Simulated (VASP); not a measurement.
A run of VASP 6.6.1 is set up as follows.

The input INCAR:

```
PREC = Accurate
ENCUT = 600
EDIFF = 1E-6
ISMEAR = -1
SIGMA = 0.1
LREAL = False
LASPH = True
NELM = 200
ALGO = Normal
ISIF = 2
LWAVE = False
LCHARG = False
ISPIN = 2
MAGMOM = 2.8 0
LORBIT = 11
LMAXMIX = 4
GGA = CA
NBANDS = 20
GGA_COMPAT = False
```

The input KPOINTS:

```
regular mesh
0
Gamma
  9 9 9
```

The input POSCAR:

```
MnO
1.0
    0.0000000000      2.2377222834      2.2377222834
    2.2377222834      0.0000000000      2.2377222834
    2.2377222834      2.2377222834      0.0000000000
Mn O
1 1
Direct
    0.0000000000      0.0000000000      0.0000000000
    0.5000000000      0.5000000000      0.5000000000
```

Potentials or basis: VASP PAW LDA potentials, release 64 (Mn_pv, O).

The run is started by

```console
$ cat potpaw_LDA.64/Mn_pv/POTCAR potpaw_LDA.64/O/POTCAR > POTCAR
$ mpirun -np 1 vasp_std > vasp.out
```

**Question.** Estimate the pressure.

**Answer.** -18.7 GPa.

**Question.** What does it give for the net moment?

**Answer.** 4.60 μB per cell.

Caveat: the cell stands under tension; a cell with one magnetic atom can't hold antiferromagnetic order, which such compounds often take.

Run time: the LDA single point behind this (2 atoms in its input) took 42 s of wall time on one MPI rank of Intel Xeon (Emerald Rapids). The host was shared, so the time is rough.
